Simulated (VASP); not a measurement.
# Ga24BN24Cl3 in VASP: settings compared

The runs below take Ga24BN24Cl3 through single point, with PBEsol, PBE+D3(BJ).

Program: VASP 6.6.1. These are calculated values, not measurements. Logs are shortened: lines on timing, memory, paths and dates and some standing lists are left out, and cuts for length are marked.

## (1) The cell of the first run

The cell holds a slab with vacuum, 52 atoms: a = 9.567 Å, b = 10.370 Å, c = 19.182 Å, α = 90.00°, β = 90.00°, γ = 90.00°.

## (2) Single point, PBEsol

File INCAR:

```
SYSTEM = Ga24BN24Cl3
ALGO = Normal
EDIFF = 1E-6
ENCUT = 520
GGA = PS
GGA_COMPAT = .False.
ISIF = 2
ISMEAR = 0
LASPH = .True.
LCHARG = .False.
LREAL = Auto
LWAVE = .False.
NBANDS = 260
NELM = 120
NELMDL = -8
PREC = Accurate
SIGMA = 0.03
```

File KPOINTS:

```
k-points
0
Gamma
  1 1 1
  0 0 0
```

File POSCAR:

```
Ga24BN24Cl3
1.0
    9.5670000000      0.0000000000      0.0000000000
    0.0000000000     10.3700000000      0.0000000000
    0.0000000000      0.0000000000     19.1823400000
Ga N B Cl
24 24 1 3
Direct
    0.1666670000      0.0000000000      0.1303280000
    0.0000000000      0.2500000000      0.1783190000
    0.0035336300      0.0043736900      0.2803710700
    0.1678111900      0.2672096700      0.3112009800
    0.1666670000      0.5000000000      0.1303280000
    0.0000000000      0.7500000000      0.1783190000
    0.0002504900      0.5027131300      0.2819889700
    0.1674474000      0.7668294500      0.3121044100
    0.5000000000      0.0000000000      0.1303280000
    0.3333330000      0.2500000000      0.1783190000
    0.3312871000      0.0055227300      0.2780651100
    0.4970032200      0.2637773100      0.3187935800
    0.5000000000      0.5000000000      0.1303280000
    0.3333330000      0.7500000000      0.1783190000
    0.3339717400      0.5029344500      0.2811353700
    0.4960841600      0.7569184300      0.3215564000
    0.8333330000      0.0000000000      0.1303280000
    0.6666670000      0.2500000000      0.1783190000
    0.6732757200      0.0062879700      0.2773340900
    0.8325238200      0.2676005900      0.3121035100
    0.8333330000      0.5000000000      0.1303280000
    0.6666670000      0.7500000000      0.1783190000
    0.6650026100      0.5022459800      0.2823647600
    0.8327480000      0.7655347800      0.3112797400
    0.1666670000      0.1885000000      0.1303280000
    0.0000000000      0.4385000000      0.1783190000
   -0.0001128400      0.1897947300      0.2809934900
    0.1674123800      0.4419956300      0.3221440000
    0.1666670000      0.6885000000      0.1303280000
    0.0000000000      0.9385000000      0.1783190000
    0.0005300400      0.6884959600      0.2812534700
    0.1694743300      0.9422629900      0.3211789400
    0.5000000000      0.1885000000      0.1303280000
    0.3333330000      0.4385000000      0.1783190000
    0.3338430600      0.1900125100      0.2775853700
    0.4988519800      0.4412425100      0.3232650000
    0.5000000000      0.6885000000      0.1303280000
    0.3333330000      0.9385000000      0.1783190000
    0.3338410600      0.6903019700      0.2790524800
    0.5048569000      0.9449506200      0.3256407400
    0.8333330000      0.1885000000      0.1303280000
    0.6666670000      0.4385000000      0.1783190000
    0.6645036400      0.1904213000      0.2814904300
    0.8330139200      0.4425537700      0.3223704100
    0.8333330000      0.6885000000      0.1303280000
    0.6666670000      0.9385000000      0.1783190000
    0.6628442400      0.6899011500      0.2829235200
    0.8364474500      0.9405169600      0.3166737300
    0.5079336200      0.9664370900      0.4025827400
    0.4072585200      0.8049685600      0.4395231000
    0.6728061000      0.9613841100      0.4505260800
    0.4169890400      1.1211178800      0.4320718700
```

Potentials or basis: VASP PAW PBE potentials, release 64 (Ga_d, N, B, Cl).

The run is started by

```
> cat potpaw_PBE.64/Ga_d/POTCAR potpaw_PBE.64/N/POTCAR potpaw_PBE.64/B/POTCAR potpaw_PBE.64/Cl/POTCAR > POTCAR
> mpirun -np 1 vasp_gam > vasp.out
```

OUTCAR:

```text
SYSTEM = Ga24BN24Cl3
   EDIFF = 1E-6
   ENCUT = 520
   GGA = PS
   ISIF = 2
   ISMEAR = 0
   LASPH = .True.
   LREAL = Auto
   NELM = 120
   NELMDL = -8
   PREC = Accurate

 ion  position               nearest neighbor table
   1  0.167  0.000  0.130-  38 1.95  30 1.95  25 1.95
   2  0.000  0.250  0.178-  25 1.95  41 1.95  26 1.95  27 2.07
   3  0.004  0.004  0.280-  48 1.87  32 1.88  27 1.92  30 2.07
   4  0.168  0.267  0.311-  28 1.82  27 1.89  35 1.89
   5  0.167  0.500  0.130-  34 1.95  26 1.95  29 1.95
   6  0.000  0.750  0.178-  29 1.95  45 1.95  30 1.95  31 2.07
   7  0.000  0.503  0.282-  28 1.88  44 1.88  31 1.93  26 2.10
   8  0.167  0.767  0.312-  32 1.83  31 1.89  39 1.89
   9  0.500  0.000  0.130-  38 1.95  46 1.95  33 1.95
  10  0.333  0.250  0.178-  25 1.95  33 1.95  34 1.95  35 2.00
  11  0.331  0.006  0.278-  32 1.87  35 1.91  40 2.00  38 2.04
  12  0.497  0.264  0.319-  36 1.84  35 1.91  43 1.91  52 2.74
  13  0.500  0.500  0.130-  34 1.95  42 1.95  37 1.95
  14  0.333  0.750  0.178-  29 1.95  37 1.95  38 1.95  39 2.03
  15  0.334  0.503  0.281-  36 1.88  28 1.89  39 1.94  34 2.08
  16  0.496  0.757  0.322-  39 1.88  47 1.89  40 1.95  50 2.47
  17  0.833  0.000  0.130-  46 1.95  30 1.95  41 1.95
[... 17 lines left out ...]
  35  0.334  0.190  0.278-   4 1.89  12 1.91  11 1.91  10 2.00
  36  0.499  0.441  0.323-  12 1.84  23 1.88  15 1.88
  37  0.500  0.688  0.130-  14 1.95  22 1.95  13 1.95
  38  0.333  0.938  0.178-   1 1.95   9 1.95  14 1.95  11 2.04
  39  0.334  0.690  0.279-  16 1.88   8 1.89  15 1.94  14 2.03
  40  0.505  0.945  0.326-  49 1.49  16 1.95  19 1.96  11 2.00
  41  0.833  0.188  0.130-  18 1.95   2 1.95  17 1.95
  42  0.667  0.438  0.178-  21 1.95  13 1.95  18 1.95  23 2.10
  43  0.665  0.190  0.281-  20 1.89  12 1.91  19 1.91  18 2.07
  44  0.833  0.443  0.322-  20 1.82   7 1.88  23 1.89
  45  0.833  0.688  0.130-  22 1.95   6 1.95  21 1.95
  46  0.667  0.938  0.178-  17 1.95   9 1.95  22 1.95  19 2.03
  47  0.663  0.690  0.283-  24 1.88  16 1.89  23 1.95  22 2.10
  48  0.836  0.941  0.317-  24 1.82  19 1.86   3 1.87
  49  0.508  0.966  0.403-  40 1.49  51 1.83  52 1.91  50 2.06
  50  0.407  0.805  0.440-  49 2.06  16 2.47
  51  0.673  0.961  0.451-  49 1.83
  52  0.417  0.121  0.432-  49 1.91  12 2.74

  LATTYP: Found a simple orthorhombic cell.
 ALAT       =     9.5670000000
 B/A-ratio  =     1.0839343577
 C/A-ratio  =     2.0050527856

  Lattice vectors:

 A1 = (   9.5670000000,   0.0000000000,   0.0000000000)
 A2 = (   0.0000000000,  10.3700000000,   0.0000000000)
 A3 = (   0.0000000000,   0.0000000000,  19.1823400000)

Analysis of symmetry for initial positions (statically):
=====================================================================
 Subroutine PRICEL returns:
 Original cell was already a primitive cell.

 Routine SETGRP: Setting up the symmetry group for a
 simple orthorhombic supercell.

 Subroutine GETGRP returns: Found  1 space group operations
 (whereof  1 operations were pure point group operations)
 out of a pool of  8 trial point group operations.

The static configuration has the point symmetry C_1 .

Analysis of symmetry for dynamics (positions and initial velocities):
=====================================================================
 Subroutine PRICEL returns:
 Original cell was already a primitive cell.

 Routine SETGRP: Setting up the symmetry group for a
 simple orthorhombic supercell.

 Subroutine GETGRP returns: Found  1 space group operations
 (whereof  1 operations were pure point group operations)
 out of a pool of  8 trial point group operations.

The dynamic configuration has the point symmetry C_1 .

 Subroutine INISYM returns: Found  1 space group operations
 (whereof  1 operations are pure point group operations),
 and found     1 'primitive' translations

----------------------------------------------------------------------------------------

                                     Primitive cell

  volume of cell :    1903.0759

  direct lattice vectors                    reciprocal lattice vectors
     9.567000000  0.000000000  0.000000000     0.104525975  0.000000000  0.000000000
     0.000000000 10.370000000  0.000000000     0.000000000  0.096432015  0.000000000
     0.000000000  0.000000000 19.182340000     0.000000000  0.000000000  0.052131283

  length of vectors
     9.567000000 10.370000000 19.182340000     0.104525975  0.096432015  0.052131283

  position of ions in fractional coordinates (direct lattice)
     0.166667000  0.000000000  0.130328000
     0.000000000  0.250000000  0.178319000
     0.003533630  0.004373690  0.280371070
     0.167811190  0.267209670  0.311200980
     0.166667000  0.500000000  0.130328000
     0.000000000  0.750000000  0.178319000
[... 44 lines left out ...]
     0.672806100  0.961384110  0.450526080
     0.416989040  0.121117880  0.432071870

  ion indices of the primitive-cell ions
   primitive index   ion index
                 1           1
                 2           2
                 3           3
                 4           4
                 5           5
                 6           6
[... 44 lines left out ...]
                51          51
                52          52

----------------------------------------------------------------------------------------

 KPOINTS: k-points

Automatic generation of k-mesh.
 Grid dimensions read from file:
 generate k-points for:    1    1    1

 Generating k-lattice:

  Cartesian coordinates                     Fractional coordinates (reciprocal lattice)
     0.104525975  0.000000000  0.000000000     1.000000000  0.000000000  0.000000000
     0.000000000  0.096432015  0.000000000     0.000000000  1.000000000  0.000000000
     0.000000000  0.000000000  0.052131283     0.000000000  0.000000000  1.000000000

  Length of vectors
     0.104525975  0.096432015  0.052131283

  Shift w.r.t. Gamma in fractional coordinates (k-lattice)
     0.000000000  0.000000000  0.000000000

 Subroutine IBZKPT returns following result:
 ===========================================

 Found      1 irreducible k-points:

 Following reciprocal coordinates:
            Coordinates               Weight
  0.000000  0.000000  0.000000      1.000000
   k-points           NKPTS =      1   k-points in BZ     NKDIM =      1   number of bands    NBANDS=    260
   number of dos      NEDOS =    301   number of ions     NIONS =     52
   total plane-waves  NPLWV = 829440
   dimension x,y,z NGX =    72 NGY =   80 NGZ =  144
   dimension x,y,z NGXF=   144 NGYF=  160 NGZF=  288
   ions per type =              24  24   1   3
   NGX,Y,Z   is equivalent  to a cutoff of  12.51, 12.83, 12.48 a.u.
   NGXF,Y,Z  is equivalent  to a cutoff of  25.02, 25.65, 24.96 a.u.
 SYSTEM =  Ga24BN24Cl3
   PREC   = accura    normal or accurate (medium, high low for compatibility)
   ISTART =      0    job   : 0-new  1-cont  2-samecut
   ICHARG =      2    charge: 1-file 2-atom 10-const
   ISPIN  =      1    spin polarized calculation?
   LNONCOLLINEAR =      F non collinear calculations
   LSORBIT =      F    spin-orbit coupling
   LASPH  =      T    aspherical Exc in radial PAW
   ENCUT  =  520.0 eV  38.22 Ry    6.18 a.u.  17.79 19.28 35.67*2*pi/ulx,y,z
   NELM   =    120;   NELMIN=  2; NELMDL= -8     # of ELM steps
   EDIFF  = 0.1E-05   stopping-criterion for ELM
   LREAL  =      T    real-space projection
   EDIFFG = 0.1E-04   stopping-criterion for IOM
   NSW    =      0    number of steps for IOM
   IBRION =     -1    ionic relax: 0-MD 1-quasi-New 2-CG
   NFREE  =      0    steps in history (QN), initial steepest desc. (CG)
   ISIF   =      2    stress and relaxation
   ISYM   =      2    0-nonsym 1-usesym 2-fastsym
   POTIM  = 0.5000    time-step for ionic-motion
   TEBEG  =    0.0;   TEEND  =   0.0 temperature during run
   PSTRESS=    0.0 pullay stress
   NELECT =     456.0000    total number of electrons
   NUPDOWN=      -1.0000    fix difference up-down
   EMIN   =  10.00;   EMAX   =-10.00  energy-range for DOS
   EFERMI =   0.00;   METHOD = LEGACY
   ISMEAR =     0;   SIGMA  =   0.03  broadening in eV -4-tet -1-fermi 0-gaus
   EFERMI_NEDOS =   21; number of points for ismear=-14 and -15
   IALGO  =     38    algorithm
   IMIX   =      4    mixing-type and parameters
     AMIX     =   0.40;   BMIX     =  1.00
     AMIX_MAG =   1.60;   BMIX_MAG =  1.00
  volume/ion in A,a.u.               =      36.60       246.97
  Fermi-wavevector in a.u.,A,eV,Ry     =   1.016821  1.921513 14.067396  1.033924
  Thomas-Fermi vector in A             =   2.150186
   LORBIT       =      0    0 simple, 1 ext, 2 COOP (PROOUT), +10 PAW based schemes
   GGA     = PS    functional components
   LHFCALC =     F    Hartree Fock is set to
   AEXX    =    0.0000 exact exchange contribution
   IVDW    =     0    specifies the selected vdW correction
   LEPSILON=     F    determine dielectric tensor
   LRPA    =     F    only Hartree local field effects (RPA)
 non-spin polarized calculation
 Gauss-broadening in eV      SIGMA  =   0.03
  energy-cutoff  :      520.00
  volume of cell :     1903.08
 maximum number of plane-waves:     25614
 NGX is ok and might be reduce to    70
   NGX = 35   NGY = 39   NGZ = 71

 number of electron     455.9999942 magnetization

 Free energy of the ion-electron system (eV)
  ---------------------------------------------------
  ext. energy  EPLUGINS =         0.00000000
  ---------------------------------------------------
  free energy    TOTEN  =      -308.65980046 eV

  energy without entropy =     -308.65980046  energy(sigma->0) =     -308.65980046

 E-fermi :  -1.7020     XC(G=0):  -4.5753

 val. band max:       -1.8906517281   @ k =   0.0000   0.0000   0.0000
 cond. band min:      -1.0712363173   @ k =   0.0000   0.0000   0.0000
 fundamental gap:      0.8194154108
 Fermi energy:        -1.7020205228

 k-point     1 :       0.0000    0.0000    0.0000
  band No.  band energies     occupation
      1     -18.7946      2.00000
      2     -18.0367      2.00000
      3     -17.8579      2.00000
      4     -17.7442      2.00000
      5     -17.6709      2.00000
      6     -17.6401      2.00000
[... 232 lines left out ...]
    239       1.3285      0.00000
    240       1.4614      0.00000
 [bands above 240 left out]

------------------------ aborting loop because EDIFF is reached ----------------------------------------

  FORCE on cell =-STRESS in cart. coord.  units (eV):
  Direction    XX          YY          ZZ          XY          YZ          ZX
  --------------------------------------------------------------------------------------
  -------------------------------------------------------------------------------------
  Total        1.9479765    -18.4966117    -22.4954322      0.0334920     -6.4667935      0.0981724
  in kB        1.6399786    -15.5720807    -18.9386409      0.0281965     -5.4443177      0.0826502
  external PRESSURE =     -10.9569143 kB  Pullay stress =       0.0000000 kB

 VOLUME and BASIS-vectors are now :
 -----------------------------------------------------------------------------
  energy-cutoff  :      520.00
  volume of cell :     1903.08
      direct lattice vectors                 reciprocal lattice vectors
     9.567000000  0.000000000  0.000000000     0.104525975  0.000000000  0.000000000
     0.000000000 10.370000000  0.000000000     0.000000000  0.096432015  0.000000000
     0.000000000  0.000000000 19.182340000     0.000000000  0.000000000  0.052131283

 POSITION                                       TOTAL-FORCE (eV/Angst)
 -----------------------------------------------------------------------------------
      1.59450      0.00000      2.50000        -0.176344      1.815050      1.901661
      0.00000      2.59250      3.42058         0.038775     -0.820191     -1.568045
      0.03381      0.04536      5.37817        -0.012581     -0.016031      0.018086
      1.60545      2.77096      5.96956         0.000506      0.099130     -0.197268
      1.59450      5.18500      2.50000         0.025459      1.696548      2.045244
      0.00000      7.77750      3.42058         0.059476     -0.901994     -1.509445
[... 44 lines left out ...]
      6.43674      9.96955      8.64214        -0.196644     -0.016325     -0.132193
      3.98933      1.25599      8.28815         0.109036     -0.119247     -0.135391
 -----------------------------------------------------------------------------------
    total drift:                                0.000858      0.001353      0.003161

  FREE ENERGIE OF THE ION-ELECTRON SYSTEM (eV)
  ---------------------------------------------------
  free  energy   TOTEN  =      -308.6598004560 eV

  energy  without entropy=     -308.6598004560  energy(sigma->0) =     -308.65980046
```

It took 53 min on 1 thread of Intel Xeon 8259CL, shared host; peak memory 1.6 GiB.

Results:

```
Free energy            : -308.6598 eV
Largest force          : 2.672 eV/Å
Band gap on the k mesh : 0.82 eV
```

Forces on the atoms (eV/Å):
```
Ga  -0.176  1.815  1.902
Ga   0.039 -0.820 -1.568
Ga  -0.013 -0.016  0.018
Ga   0.001  0.099 -0.197
Ga   0.025  1.697  2.045
Ga   0.059 -0.902 -1.509
Ga  -0.002 -0.013  0.037
Ga   0.021  0.086 -0.195
Ga  -0.024  1.885  1.811
Ga   0.092 -0.735 -1.581
Ga  -0.036  0.008  0.049
Ga  -0.022  0.057 -0.144
Ga  -0.012  1.690  2.037
Ga   0.079 -1.045 -1.508
Ga   0.000 -0.019  0.034
Ga  -0.036  0.065 -0.090
Ga   0.202  1.776  1.986
Ga  -0.175 -0.715 -1.413
Ga   0.031 -0.006  0.055
Ga   0.001  0.104 -0.212
Ga  -0.013  1.632  2.101
Ga  -0.193 -1.043 -1.375
Ga   0.001 -0.019  0.040
Ga   0.004  0.093 -0.207
N   -0.037 -0.672  0.712
N   -0.024 -0.265 -0.937
N    0.003  0.028  0.028
N   -0.006 -0.114 -0.242
N   -0.046 -0.521  0.759
N    0.076 -0.293 -1.082
N   -0.005  0.031  0.034
N   -0.006 -0.108 -0.233
N    0.071 -0.732  0.692
N    0.009 -0.242 -0.996
N   -0.018  0.022  0.035
N    0.002 -0.091 -0.225
N    0.069 -0.487  0.752
N    0.267 -0.323 -0.651
N   -0.016  0.020  0.049
N   -0.008 -0.065 -0.150
N   -0.047 -0.670  0.789
N    0.005 -0.237 -0.899
N    0.030  0.018  0.026
N    0.004 -0.116 -0.236
N   -0.041 -0.473  0.854
N   -0.205 -0.309 -0.756
N    0.023  0.011  0.042
N   -0.011 -0.098 -0.181
B    0.020  0.020  0.159
Cl   0.127  0.129 -0.188
Cl  -0.197 -0.016 -0.132
Cl   0.109 -0.119 -0.135
```

Caveat: the k points lie up to 0.66 Å⁻¹ apart; there is no dipole correction, which matters where the two faces differ; the PAW data sets were made with another functional, which shifts forces and pressure a little.

(Part 1 of 2 ends here.)
